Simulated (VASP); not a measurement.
# SnO2 in VASP: a series of runs

The runs below take SnO2 through single point, with HSE06, PBE, r2SCAN.

All numbers are computed with VASP 6.6.1; they aren't measurements. Logs are shortened: lines on timing, memory, paths and dates and some standing lists are left out, and cuts for length are marked.

## (1) The cell of the first run

The cell holds a slab with vacuum, 3 atoms: a = 3.062 Å, b = 3.062 Å, c = 28.886 Å, α = 90.00°, β = 90.00°, γ = 120.00°.

## (2) Single point, HSE06

File POSCAR:

```
SnO2
1.0
    3.0620983350      0.0000000000      0.0000000000
   -1.5310491675      2.6518549470      0.0000000000
    0.0000000000      0.0000000000     28.8864204808
Sn O
1 2
Direct
    0.3333333333      0.6666666667      0.3115650832
    0.6666666667      0.3333333333      0.3533667906
    0.6666666667      0.3333333333      0.2697633758
```

File INCAR.step1:

```
PREC     = Accurate       # precision mode
ENCUT    = 520            # plane-wave cutoff, eV
EDIFF    = 1E-5           # SCF threshold, eV
ISMEAR   = 0              # smearing method
SIGMA    = 0.01           # smearing width, eV
LREAL    = False          # projectors in reciprocal space
LASPH    = True           # aspherical terms in the spheres
NELM     = 100            # most SCF steps
ALGO     = Normal         # electronic algorithm
ISIF     = 2              # what is computed and relaxed
LWAVE    = True           # write WAVECAR
LCHARG   = False          # write CHGCAR
LDIPOL   = True         
IDIPOL   = 3            
DIPOL    = 0.5 0.5 0.312
NBANDS   = 20             # bands
GGA      = PE             # functional
```

File INCAR.step2:

```
PREC     = Accurate       # precision mode
ENCUT    = 520            # plane-wave cutoff, eV
EDIFF    = 1E-6           # SCF threshold, eV
ISMEAR   = 0              # smearing method
SIGMA    = 0.01           # smearing width, eV
LREAL    = False          # projectors in reciprocal space
LASPH    = True           # aspherical terms in the spheres
NELM     = 100            # most SCF steps
ALGO     = Normal         # electronic algorithm
ISIF     = 2              # what is computed and relaxed
LWAVE    = False          # write WAVECAR
LCHARG   = False          # write CHGCAR
LDIPOL   = True         
IDIPOL   = 3            
DIPOL    = 0.5 0.5 0.312
GGA      = PE             # functional
LHFCALC  = True           # exact exchange
HFSCREEN = 0.2079         # screening, 1/A
PRECFOCK = Normal       
NBANDS   = 20             # bands
ISTART   = 1
```

File KPOINTS:

```
Automatic mesh
0
Gamma
  6 6 1
```

Potentials or basis: VASP PAW PBE potentials, release 64 (Sn_d, O).

On the command line:

```
cat potpaw_PBE.64/Sn_d/POTCAR potpaw_PBE.64/O/POTCAR > POTCAR
cp INCAR.step1 INCAR
mpirun -np 1 vasp_std > vasp.out
cp INCAR.step2 INCAR
mpirun -np 1 vasp_std > vasp.out
```

OUTCAR:

```text
PREC = Accurate
   ENCUT = 520
   EDIFF = 1E-6
   ISMEAR = 0
   LREAL = False
   LASPH = True
   NELM = 100
   ISIF = 2
   GGA = PE
   LHFCALC = True
   HFSCREEN = 0.2079
   PRECFOCK = Normal
   ISTART = 1

 ion  position               nearest neighbor table
   1  0.333  0.667  0.312-   2 2.14   3 2.14   2 2.14   3 2.14   2 2.14   3 2.14
   2  0.667  0.333  0.353-   1 2.14   1 2.14   1 2.14
   3  0.667  0.333  0.270-   1 2.14   1 2.14   1 2.14

  LATTYP: Found a hexagonal cell.
 ALAT       =     3.0620983350
 C/A-ratio  =     9.4335378295

  Lattice vectors:

 A1 = (   3.0620983350,   0.0000000000,   0.0000000000)
 A2 = (  -1.5310491675,   2.6518549470,   0.0000000000)
 A3 = (   0.0000000000,   0.0000000000,  28.8864204808)

Analysis of symmetry for initial positions (statically):
=====================================================================
 Subroutine PRICEL returns:
 Original cell was already a primitive cell.

 Routine SETGRP: Setting up the symmetry group for a
 hexagonal supercell.

 Subroutine GETGRP returns: Found 12 space group operations
 (whereof  6 operations were pure point group operations)
 out of a pool of 24 trial point group operations.

The static configuration has the point symmetry C_3v.
 The point group associated with its full space group is D_3h.

Analysis of symmetry for dynamics (positions and initial velocities):
=====================================================================
 Subroutine PRICEL returns:
 Original cell was already a primitive cell.

 Routine SETGRP: Setting up the symmetry group for a
 hexagonal supercell.

 Subroutine GETGRP returns: Found 12 space group operations
 (whereof  6 operations were pure point group operations)
 out of a pool of 24 trial point group operations.

The dynamic configuration has the point symmetry C_3v.
 The point group associated with its full space group is D_3h.

 Subroutine INISYM returns: Found 12 space group operations
 (whereof  6 operations are pure point group operations),
 and found     1 'primitive' translations

----------------------------------------------------------------------------------------

                                     Primitive cell

  volume of cell :     234.5647

  direct lattice vectors                    reciprocal lattice vectors
     3.062098335  0.000000000  0.000000000     0.326573444  0.188547266  0.000000000
    -1.531049167  2.651854947  0.000000000     0.000000000  0.377094532  0.000000000
     0.000000000  0.000000000 28.886420481     0.000000000  0.000000000  0.034618343
[... 84 lines left out ...]
   EFERMI_NEDOS =   21; number of points for ismear=-14 and -15
   IALGO  =     38    algorithm
   IMIX   =      1    mixing-type and parameters
     AMIX     =   0.40;   BMIX     =  1.00
     AMIX_MAG =   1.60;   BMIX_MAG =  1.00
  volume/ion in A,a.u.               =      78.19       527.64
  Fermi-wavevector in a.u.,A,eV,Ry     =   0.786403  1.486086  8.414243  0.618429
  Thomas-Fermi vector in A             =   1.890934
   LORBIT       =      0    0 simple, 1 ext, 2 COOP (PROOUT), +10 PAW based schemes
   GGA     = PE    functional components
   LHFCALC =     T    Hartree Fock is set to
   PRECFOCK=normal    Normal, Fast or Accurate (Low or Medium for compatibility)
   ENCUT4O =  -1.0   cutoff for four orbital integrals eV
   NKREDX  =     1    reduce k-point grid by
   NKREDY  =     1    reduce k-point grid by
   NKREDZ  =     1    reduce k-point grid by
   AEXX    =    0.2500 exact exchange contribution
   HFSCREEN=    0.2079 screening length (either q_TF or 0.3 A-1)
   HFSCREENC=   0.2079 screening length for correlation (either q_TF or 0.3 A-1)
   ENCUTFOCK=  -1.0 apply spherical cutoff to Coloumb kernel
   IVDW    =     0    specifies the selected vdW correction
   LEPSILON=     F    determine dielectric tensor
   LRPA    =     F    only Hartree local field effects (RPA)
 non-spin polarized calculation
 Gauss-broadening in eV      SIGMA  =   0.01
  energy-cutoff  :      520.00
  volume of cell :      234.56
 maximum number of plane-waves:      6346
 NGX is ok and might be reduce to    24
  NGX = 18; NGY = 18; NGZ =180

 dipolmoment           0.000000      0.000000     -0.000000 electrons x Angstroem

 number of electron      26.0000001 magnetization

 dipolmoment           0.000000      0.000000      0.000005 electrons x Angstroem

 Free energy of the ion-electron system (eV)
  ---------------------------------------------------
  ext. energy  EPLUGINS =         0.00000000
  ---------------------------------------------------
  free energy    TOTEN  =       -21.31793118 eV

  energy without entropy =      -21.31793118  energy(sigma->0) =      -21.31793118

 E-fermi :  -7.3540     XC(G=0):  -1.7151

 val. band max:       -7.4281023236   @ k =   0.3333   0.3333   0.0000
 cond. band min:      -5.4880985918   @ k =   0.0000   0.0000   0.0000
 fundamental gap:      1.9400037318
 Fermi energy:        -7.3539974092

 k-point     1 :       0.0000    0.0000    0.0000
  band No.  band energies     occupation
      1     -29.6753      2.00000
      2     -29.6753      2.00000
      3     -29.6308      2.00000
      4     -29.3343      2.00000
      5     -29.3343      2.00000
      6     -27.7650      2.00000
[... 150 lines left out ...]
     19       7.4399      0.00000
     20       7.8720      0.00000

------------------------ aborting loop because EDIFF is reached ----------------------------------------

 vacuum level on the upper side and lower side of the slab       (xc-potential included)         0.001         0.001

  FORCE on cell =-STRESS in cart. coord.  units (eV):
  Direction    XX          YY          ZZ          XY          YZ          ZX
  --------------------------------------------------------------------------------------
  -------------------------------------------------------------------------------------
  Total       -0.1949413     -0.1949413     -0.7343258      0.0000000      0.0000000      0.0000000
  in kB       -1.3315327     -1.3315327     -5.0157598      0.0000000      0.0000000      0.0000000
  external PRESSURE =      -2.5596084 kB  Pullay stress =       0.0000000 kB

 VOLUME and BASIS-vectors are now :
 -----------------------------------------------------------------------------
  energy-cutoff  :      520.00
  volume of cell :      234.56
      direct lattice vectors                 reciprocal lattice vectors
     3.062098335  0.000000000  0.000000000     0.326573444  0.188547266  0.000000000
    -1.531049167  2.651854947  0.000000000     0.000000000  0.377094532  0.000000000
     0.000000000  0.000000000 28.886420481     0.000000000  0.000000000  0.034618343

 POSITION                                       TOTAL-FORCE (eV/Angst)
 -----------------------------------------------------------------------------------
     -0.00000      1.76790      9.00000         0.000000      0.000000      0.000000
      1.53105      0.88395     10.20750        -0.000000     -0.000000     -0.274790
      1.53105      0.88395      7.79250        -0.000000     -0.000000      0.274790
 -----------------------------------------------------------------------------------
    total drift:                               -0.000001      0.000000      0.000052

  FREE ENERGIE OF THE ION-ELECTRON SYSTEM (eV)
  ---------------------------------------------------
  free  energy   TOTEN  =       -21.3179311825 eV

  energy  without entropy=      -21.3179311825  energy(sigma->0) =      -21.31793118

 vacuum level on the upper side and lower side of the slab         2.243         2.243
```

OUTCAR.step1:

```text
PREC = Accurate
   ENCUT = 520
   EDIFF = 1E-5
   ISMEAR = 0
   LREAL = False
   LASPH = True
   NELM = 100
   ISIF = 2
   GGA = PE

[... 372 lines left out ...]
      1.53105      0.88395     10.20750         0.000000      0.000000      0.722439
      1.53105      0.88395      7.79250        -0.000000     -0.000000     -0.722439
 -----------------------------------------------------------------------------------
    total drift:                               -0.000001      0.000000      0.000058

  FREE ENERGIE OF THE ION-ELECTRON SYSTEM (eV)
  ---------------------------------------------------
  free  energy   TOTEN  =       -16.6810954326 eV

  energy  without entropy=      -16.6810954326  energy(sigma->0) =      -16.68109543

 vacuum level on the upper side and lower side of the slab         2.192         2.200
```

Wall time 40 min (1 thread of Intel Xeon Platinum 8259CL at 2.50GHz (Skylake/Cascade Lake), shared host); peak memory 0.49 GiB.

What came out:

```yaml
Free_energy: -21.3179 eV
Largest_force: 0.275 eV/Å
Band_gap_on_the_k_mesh: 1.94 eV (least direct gap 2.69 eV)
```

Forces on the atoms (eV/Å):
```
Sn   0.000  0.000  0.000
O    0.000  0.000 -0.275
O    0.000  0.000  0.275
```

Caveat: the PAW data sets were made with another functional, which shifts forces and pressure a little; spin-orbit coupling is left out, which moves the levels of the heavy elements.

## (3) Single point, PBE

File INCAR:

```
SYSTEM = SnO2
PREC = Accurate
ENCUT = 520
EDIFF = 1E-6
ISMEAR = 0
SIGMA = 0.01
LREAL = .False.
LASPH = .True.
NELM = 80
ALGO = Normal
ISIF = 2
LWAVE = .False.
LCHARG = .False.
LDIPOL = .True.
IDIPOL = 3
DIPOL = 0.5 0.5 0.312
GGA = PE
NBANDS = 20
```

File KPOINTS:

```
Automatic mesh
0
Gamma
  9 9 1
  0 0 0
```

POSCAR is that of step 2.

Potentials or basis: VASP PAW PBE potentials, release 64 (Sn_d, O).

On the command line:

```
cat potpaw_PBE.64/Sn_d/POTCAR potpaw_PBE.64/O/POTCAR > POTCAR
mpirun -np 1 vasp_std > vasp.out
```

Wall time 92 s (1 thread of Intel Xeon 8259CL, shared host); peak memory 0.34 GiB.

The run converged. Its results:

| Property | Result |
| --- | --- |
| Free energy | -16.6841 eV |
| Largest force | 0.720 eV/Å |
| Band gap on the k mesh | 0.64 eV (least direct gap 1.36 eV) |

Forces in eV/Å, atoms in the order of the input:
```
Sn   0.000  0.000  0.000
O    0.000  0.000  0.720
O    0.000  0.000 -0.720
```

Levels at points of the mesh, in eV from the valence-band top:
```csv
k point,band 11,band 12,band 13,band 14,band 15,band 16
"(0.00, 0.00, 0.00)",-0.90,-0.90,-0.72,0.64,5.87,8.08
```

Caveat: semilocal functionals underestimate gaps, and a narrow one can read as zero; spin-orbit coupling is left out, which moves the levels of the heavy elements.

## (4) Single point, r2SCAN

POSCAR is that of step 3.

File INCAR.step1:

```
PREC = Accurate
ENCUT = 520
ISMEAR = 0
SIGMA = 0.01
LREAL = F
LASPH = T
NELM = 100
LDIPOL = T
IDIPOL = 3
DIPOL = 0.5 0.5 0.312
NBANDS = 20
GGA = PE
ALGO = Normal
EDIFF = 1E-4
LWAVE = T
LCHARG = F
```

File INCAR.step2:

```
PREC = Accurate
ENCUT = 520
EDIFF = 1E-6
ISMEAR = 0
SIGMA = 0.01
LREAL = F
LASPH = T
NELM = 100
ALGO = Normal
ISIF = 2
LWAVE = F
LCHARG = F
LDIPOL = T
IDIPOL = 3
DIPOL = 0.5 0.5 0.312
METAGGA = R2SCAN
LMIXTAU = T
NBANDS = 20
ISTART = 1
```

File KPOINTS:

```
Automatic mesh
0
Gamma
  9 9 1
```

On the command line:

```
cat potpaw_PBE.64/Sn_d/POTCAR potpaw_PBE.64/O/POTCAR > POTCAR
cp INCAR.step1 INCAR
mpirun -np 1 vasp_std > vasp.out
cp INCAR.step2 INCAR
mpirun -np 1 vasp_std > vasp.out
```

It took 5.2 min on 1 thread of Intel Xeon 8259CL, shared host; peak memory 0.4 GiB.

It converged, with:

- Free energy: -39.9108 eV
- Largest force: 0.113 eV/Å
- Band gap on the k mesh: 1.02 eV (least direct gap 1.75 eV)

Forces on the atoms (eV/Å):
```
Sn   0.000  0.000  0.000
O    0.000  0.000  0.113
O    0.000  0.000 -0.113
```

Levels at points of the mesh, in eV from the valence-band top:
| k point | band 11 | band 12 | band 13 | band 14 | band 15 | band 16 |
| --- | --- | --- | --- | --- | --- | --- |
| (0.00, 0.00, 0.00) | -0.89 | -0.89 | -0.73 | 1.02 | 6.65 | 8.83 |

Caveat: the PAW data sets were made with another functional, which shifts forces and pressure a little; spin-orbit coupling is left out, which moves the levels of the heavy elements.

(Part 1 of 2 ends here.)
